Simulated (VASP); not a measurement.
# WSeS (v_ha.b) in VASP: single point with PBEsol+D3(BJ)

Aim: the single point of WSeS (v_ha.b) with PBEsol+D3(BJ).

Program: VASP 6.6.1. These are calculated values, not measurements. Logs are shortened: lines on timing, memory, paths and dates and some standing lists are left out, and cuts for length are marked.

**1. The cell of the first run**

The cell holds a slab with vacuum, 3 atoms: a = 3.176 Å, b = 3.176 Å, c = 24.600 Å, α = 90.00°, β = 90.00°, γ = 120.00°.

**2. Single point, PBEsol+D3(BJ)**

File INCAR:

```
ALGO     = Normal         # electronic algorithm
DIPOL    = 0.5 0.5 0.623
EDIFF    = 1E-6           # SCF threshold, eV
ENCUT    = 400            # plane-wave cutoff, eV
GGA      = PS             # functional
GGA_COMPAT= F            
IDIPOL   = 3            
ISIF     = 2              # what is computed and relaxed
ISMEAR   = 0              # smearing method
IVDW     = 12             # dispersion correction
LASPH    = T              # aspherical terms in the spheres
LCHARG   = F              # write CHGCAR
LDIPOL   = T            
LREAL    = F              # projectors in reciprocal space
LWAVE    = F              # write WAVECAR
NBANDS   = 20             # bands
NELM     = 120            # most SCF steps
NELMDL   = -8           
PREC     = Accurate       # precision mode
SIGMA    = 0.04           # smearing width, eV
```

File KPOINTS:

```
k-points
0
Gamma
  12 12 1
```

File POSCAR:

```
WSeS
1.0
    3.1756135791      0.0000000000      0.0000000000
   -1.5878067895      2.7501620321      0.0000000000
    0.0000000000      0.0000000000     24.6000000000
S W Se
1 1 1
Direct
    0.0000000000      0.0000000000      0.5578396488
    0.3333333333      0.6666666667      0.6203275634
    0.0000000000      0.0000000000      0.6900498098
```

Potentials or basis: VASP PAW PBE potentials, release 64 (S, W_sv, Se).

Started as:

```
$ cat potpaw_PBE.64/S/POTCAR potpaw_PBE.64/W_sv/POTCAR potpaw_PBE.64/Se/POTCAR > POTCAR
$ mpirun -np 1 vasp_std > vasp.out
```

OUTCAR:

```text
EDIFF = 1E-6
   ENCUT = 400
   GGA = PS
   ISIF = 2
   ISMEAR = 0
   IVDW = 12
   LASPH = T
   LREAL = F
   NELM = 120
   NELMDL = -8
   PREC = Accurate
 IVDW          = 12

 ion  position               nearest neighbor table
   1  0.000  0.000  0.558-   2 2.39   2 2.39   2 2.39
   2  0.333  0.667  0.620-   1 2.39   1 2.39   1 2.39   3 2.51   3 2.51   3 2.51
   3  0.000  0.000  0.690-   2 2.51   2 2.51   2 2.51

  LATTYP: Found a hexagonal cell.
 ALAT       =     3.1756135791
 C/A-ratio  =     7.7465344530

  Lattice vectors:

 A1 = (   3.1756135791,   0.0000000000,   0.0000000000)
 A2 = (  -1.5878067895,   2.7501620321,   0.0000000000)
 A3 = (   0.0000000000,   0.0000000000,  24.6000000000)

Analysis of symmetry for initial positions (statically):
=====================================================================
 Subroutine PRICEL returns:
 Original cell was already a primitive cell.

 Routine SETGRP: Setting up the symmetry group for a
 hexagonal supercell.

 Subroutine GETGRP returns: Found  6 space group operations
 (whereof  6 operations were pure point group operations)
 out of a pool of 24 trial point group operations.

The static configuration has the point symmetry C_3v.

Analysis of symmetry for dynamics (positions and initial velocities):
=====================================================================
 Subroutine PRICEL returns:
 Original cell was already a primitive cell.

 Routine SETGRP: Setting up the symmetry group for a
 hexagonal supercell.

 Subroutine GETGRP returns: Found  6 space group operations
 (whereof  6 operations were pure point group operations)
 out of a pool of 24 trial point group operations.

The dynamic configuration has the point symmetry C_3v.

 Subroutine INISYM returns: Found  6 space group operations
 (whereof  6 operations are pure point group operations),
 and found     1 'primitive' translations

----------------------------------------------------------------------------------------

                                     Primitive cell

  volume of cell :     214.8429

  direct lattice vectors                    reciprocal lattice vectors
     3.175613579  0.000000000  0.000000000     0.314899775  0.181807470  0.000000000
    -1.587806790  2.750162032  0.000000000     0.000000000  0.363614939  0.000000000
     0.000000000  0.000000000 24.600000000     0.000000000  0.000000000  0.040650407

  length of vectors
     3.175613579  3.175613579 24.600000000     0.363614939  0.363614939  0.040650407

  position of ions in fractional coordinates (direct lattice)
     0.000000000  0.000000000  0.557839649
     0.333333333  0.666666667  0.620327563
     0.000000000  0.000000000  0.690049810

  ion indices of the primitive-cell ions
   primitive index   ion index
                 1           1
                 2           2
                 3           3

----------------------------------------------------------------------------------------

 KPOINTS: k-points

Automatic generation of k-mesh.
 Grid dimensions read from file:
 generate k-points for:   12   12    1

 Generating k-lattice:

  Cartesian coordinates                     Fractional coordinates (reciprocal lattice)
     0.026241648  0.015150622  0.000000000     0.083333333  0.000000000  0.000000000
     0.000000000  0.030301245  0.000000000     0.000000000  0.083333333  0.000000000
     0.000000000  0.000000000  0.040650407     0.000000000  0.000000000  1.000000000

  Length of vectors
     0.030301245  0.030301245  0.040650407

  Shift w.r.t. Gamma in fractional coordinates (k-lattice)
     0.000000000  0.000000000  0.000000000

 Subroutine IBZKPT returns following result:
 ===========================================

 Found     19 irreducible k-points:

 Following reciprocal coordinates:
            Coordinates               Weight
  0.000000  0.000000  0.000000      1.000000
  0.083333  0.000000  0.000000      6.000000
  0.166667 -0.000000  0.000000      6.000000
  0.250000  0.000000  0.000000      6.000000
  0.333333  0.000000  0.000000      6.000000
  0.416667 -0.000000  0.000000      6.000000
[... 11 lines left out ...]
  0.333333  0.250000  0.000000     12.000000
  0.333333  0.333333  0.000000      2.000000
   k-points           NKPTS =     19   k-points in BZ     NKDIM =     19   number of bands    NBANDS=     20
   number of dos      NEDOS =    301   number of ions     NIONS =      3
   total plane-waves  NPLWV =  92160
   dimension x,y,z NGX =    24 NGY =   24 NGZ =  160
   dimension x,y,z NGXF=    48 NGYF=   48 NGZF=  320
   ions per type =               1   1   1
   NGX,Y,Z   is equivalent  to a cutoff of  12.56, 12.56, 10.81 a.u.
   NGXF,Y,Z  is equivalent  to a cutoff of  25.13, 25.13, 21.63 a.u.
 SYSTEM =  unknown system
   PREC   = accura    normal or accurate (medium, high low for compatibility)
   ISTART =      0    job   : 0-new  1-cont  2-samecut
   ICHARG =      2    charge: 1-file 2-atom 10-const
   ISPIN  =      1    spin polarized calculation?
   LNONCOLLINEAR =      F non collinear calculations
   LSORBIT =      F    spin-orbit coupling
   LASPH  =      T    aspherical Exc in radial PAW
   ENCUT  =  400.0 eV  29.40 Ry    5.42 a.u.   5.18  5.18 40.12*2*pi/ulx,y,z
   NELM   =    120;   NELMIN=  2; NELMDL= -8     # of ELM steps
   EDIFF  = 0.1E-05   stopping-criterion for ELM
   LREAL  =      F    real-space projection
   EDIFFG = 0.1E-04   stopping-criterion for IOM
   NSW    =      0    number of steps for IOM
   IBRION =     -1    ionic relax: 0-MD 1-quasi-New 2-CG
   NFREE  =      0    steps in history (QN), initial steepest desc. (CG)
   ISIF   =      2    stress and relaxation
   ISYM   =      2    0-nonsym 1-usesym 2-fastsym
   POTIM  = 0.5000    time-step for ionic-motion
   TEBEG  =    0.0;   TEEND  =   0.0 temperature during run
   PSTRESS=    0.0 pullay stress
   NELECT =      26.0000    total number of electrons
   NUPDOWN=      -1.0000    fix difference up-down
   EMIN   =  10.00;   EMAX   =-10.00  energy-range for DOS
   EFERMI =   0.00;   METHOD = LEGACY
   ISMEAR =     0;   SIGMA  =   0.04  broadening in eV -4-tet -1-fermi 0-gaus
   EFERMI_NEDOS =   21; number of points for ismear=-14 and -15
   IALGO  =     38    algorithm
   IMIX   =      4    mixing-type and parameters
     AMIX     =   0.40;   BMIX     =  1.00
     AMIX_MAG =   1.60;   BMIX_MAG =  1.00
  volume/ion in A,a.u.               =      71.61       483.28
  Fermi-wavevector in a.u.,A,eV,Ry     =   0.809765  1.530234  8.921601  0.655719
  Thomas-Fermi vector in A             =   1.918816
   LORBIT       =      0    0 simple, 1 ext, 2 COOP (PROOUT), +10 PAW based schemes
   GGA     = PS    functional components
   LHFCALC =     F    Hartree Fock is set to
   AEXX    =    0.0000 exact exchange contribution
   IVDW    =    12    specifies the selected vdW correction
   LEPSILON=     F    determine dielectric tensor
   LRPA    =     F    only Hartree local field effects (RPA)
 non-spin polarized calculation
 Gauss-broadening in eV      SIGMA  =   0.04
  energy-cutoff  :      400.00
  volume of cell :      214.84
 maximum number of plane-waves:      3926
 NGX is ok and might be reduce to    24
   NGX = 11   NGY = 11   NGZ = 81

 dipolmoment           0.000000      0.000000      0.000020 electrons x Angstroem

 number of electron      25.9999998 magnetization

 dipolmoment           0.000000      0.000000     -0.033249 electrons x Angstroem

 Free energy of the ion-electron system (eV)
  ---------------------------------------------------
  ext. energy  EPLUGINS =         0.00000000
  ---------------------------------------------------
  free energy    TOTEN  =       -24.20141020 eV

  energy without entropy =      -24.20141020  energy(sigma->0) =      -24.20141020

 E-fermi :  -2.0073     XC(G=0):  -3.2738

 val. band max:       -2.3337910177   @ k =   0.3333   0.3333   0.0000
 cond. band min:      -0.5403534782   @ k =   0.1667   0.1667   0.0000
 fundamental gap:      1.7934375395
 Fermi energy:        -2.0073173574

 k-point     1 :       0.0000    0.0000    0.0000
  band No.  band energies     occupation
      1     -76.1796      2.00000
      2     -40.4807      2.00000
      3     -40.2707      2.00000
      4     -40.2707      2.00000
      5     -17.3687      2.00000
      6     -15.7870      2.00000
[... 12 lines left out ...]
     19       2.9737      0.00000
     20       3.1038      0.00000

 k-point     2 :       0.0833    0.0000    0.0000
  band No.  band energies     occupation
      1     -76.1785      2.00000
      2     -40.4763      2.00000
      3     -40.2943      2.00000
      4     -40.2762      2.00000
      5     -17.2498      2.00000
      6     -15.7327      2.00000
[... 12 lines left out ...]
     19       3.2204      0.00000
     20       3.2523      0.00000

 k-point     3 :       0.1667   -0.0000    0.0000
  band No.  band energies     occupation
      1     -76.1752      2.00000
      2     -40.4643      2.00000
      3     -40.3583      2.00000
      4     -40.2911      2.00000
      5     -16.9091      2.00000
      6     -15.5777      2.00000
[... 12 lines left out ...]
     19       3.6452      0.00000
     20       3.6949      0.00000

 k-point     4 :       0.2500    0.0000    0.0000
  band No.  band energies     occupation
      1     -76.1709      2.00000
      2     -40.4481      2.00000
      3     -40.4443      2.00000
      4     -40.3114      2.00000
      5     -16.3953      2.00000
      6     -15.3486      2.00000
[... 12 lines left out ...]
     19       4.2285      0.00000
     20       4.3481      0.00000

 k-point     5 :       0.3333    0.0000    0.0000
  band No.  band energies     occupation
      1     -76.1665      2.00000
      2     -40.5296      2.00000
      3     -40.4314      2.00000
      4     -40.3316      2.00000
      5     -15.8000      2.00000
      6     -15.0932      2.00000
[... 12 lines left out ...]
     19       4.5725      0.00000
     20       4.9520      0.00000

 k-point     6 :       0.4167   -0.0000    0.0000
  band No.  band energies     occupation
      1     -76.1633      2.00000
      2     -40.5911      2.00000
      3     -40.4193      2.00000
      4     -40.3463      2.00000
      5     -15.2830      2.00000
      6     -14.8825      2.00000
[... 12 lines left out ...]
     19       4.8441      0.00000
     20       5.1343      0.00000

 k-point     7 :       0.5000    0.0000    0.0000
  band No.  band energies     occupation
      1     -76.1621      2.00000
      2     -40.6134      2.00000
      3     -40.4148      2.00000
      4     -40.3517      2.00000
      5     -15.0696      2.00000
      6     -14.7966      2.00000
[... 12 lines left out ...]
     19       5.0773      0.00000
     20       5.2882      0.00000
[... 162 lines left out ...]
 k-point    15 :       0.3333    0.1667    0.0000
  band No.  band energies     occupation
      1     -76.1621      2.00000
      2     -40.5707      2.00000
      3     -40.4149      2.00000
      4     -40.3961      2.00000
      5     -15.1030      2.00000
      6     -14.7845      2.00000
[... 12 lines left out ...]
     19       5.5327      0.00000
     20       6.1068      0.00000

 k-point    16 :       0.4167    0.1667    0.0000
  band No.  band energies     occupation
      1     -76.1611      2.00000
      2     -40.5855      2.00000
      3     -40.4110      2.00000
      4     -40.4054      2.00000
      5     -14.9169      2.00000
      6     -14.7016      2.00000
[... 12 lines left out ...]
     19       6.0326      0.00000
     20       6.5815      0.00000

 k-point    17 :       0.2500    0.2500    0.0000
  band No.  band energies     occupation
      1     -76.1621      2.00000
      2     -40.5504      2.00000
      3     -40.4169      2.00000
      4     -40.4149      2.00000
      5     -15.1140      2.00000
      6     -14.7804      2.00000
[... 12 lines left out ...]
     19       5.5564      0.00000
     20       5.8836      0.00000

 k-point    18 :       0.3333    0.2500    0.0000
  band No.  band energies     occupation
      1     -76.1605      2.00000
      2     -40.5544      2.00000
      3     -40.4515      2.00000
      4     -40.4088      2.00000
      5     -14.8290      2.00000
      6     -14.6432      2.00000
[... 12 lines left out ...]
     19       5.2761      0.00000
     20       6.5771      0.00000

 k-point    19 :       0.3333    0.3333    0.0000
  band No.  band energies     occupation
      1     -76.1599      2.00000
      2     -40.5270      2.00000
      3     -40.4932      2.00000
      4     -40.4066      2.00000
      5     -14.7300      2.00000
      6     -14.5830      2.00000
[... 12 lines left out ...]
     19       4.6666      0.00000
     20       6.8568      0.00000

------------------------ aborting loop because EDIFF is reached ----------------------------------------

 vacuum level on the upper side and lower side of the slab       (xc-potential included)        -0.348         0.327

 Edisp (eV)   -0.82050

 E8    (eV) :    -0.5632

  FORCE on cell =-STRESS in cart. coord.  units (eV):
  Direction    XX          YY          ZZ          XY          YZ          ZX
  --------------------------------------------------------------------------------------
  -------------------------------------------------------------------------------------
  Total       0.31845     0.31845     0.27763     0.00000     0.00000    -0.00000
  in kB       2.37481     2.37481     2.07037     0.00000     0.00000    -0.00000
  external pressure =        2.27 kB  Pullay stress =        0.00 kB

 VOLUME and BASIS-vectors are now :
 -----------------------------------------------------------------------------
  energy-cutoff  :      400.00
  volume of cell :      214.84
      direct lattice vectors                 reciprocal lattice vectors
     3.175613579  0.000000000  0.000000000     0.314899775  0.181807470  0.000000000
    -1.587806790  2.750162032  0.000000000     0.000000000  0.363614939  0.000000000
     0.000000000  0.000000000 24.600000000     0.000000000  0.000000000  0.040650407

 POSITION                                       TOTAL-FORCE (eV/Angst)
 -----------------------------------------------------------------------------------
      0.00000      0.00000     13.72286        -0.000000      0.000000     -0.118059
     -0.00000      1.83344     15.26006         0.000000     -0.000000      0.044699
      0.00000      0.00000     16.97523        -0.000000     -0.000000      0.073360
 -----------------------------------------------------------------------------------
    total drift:                                0.000000     -0.000000      0.000051

  FREE ENERGIE OF THE ION-ELECTRON SYSTEM (eV)
  ---------------------------------------------------
  free  energy   TOTEN  =       -25.0219060744 eV

  energy  without entropy=      -25.0219060744  energy(sigma->0) =      -25.02190607

 vacuum level on the upper side and lower side of the slab         2.670         3.369
```

It took 52 s on 1 thread of Intel Xeon 6975P-C (Granite Rapids), shared host; peak memory 0.32 GiB.

Results:

```yaml
Free_energy: -25.0219 eV
Largest_force: 0.118 eV/Å
Band_gap_on_the_k_mesh: 1.79 eV, indirect (least direct gap 1.96 eV)
Dispersion_energy_per_atom: -0.274 eV
```

Forces on the atoms (eV/Å):
```
S    0.000  0.000 -0.118
W    0.000  0.000  0.045
Se   0.000  0.000  0.073
```

Caveat: the PAW data sets were made with another functional, which shifts forces and pressure a little; spin-orbit coupling is left out, which moves the levels of the heavy elements.
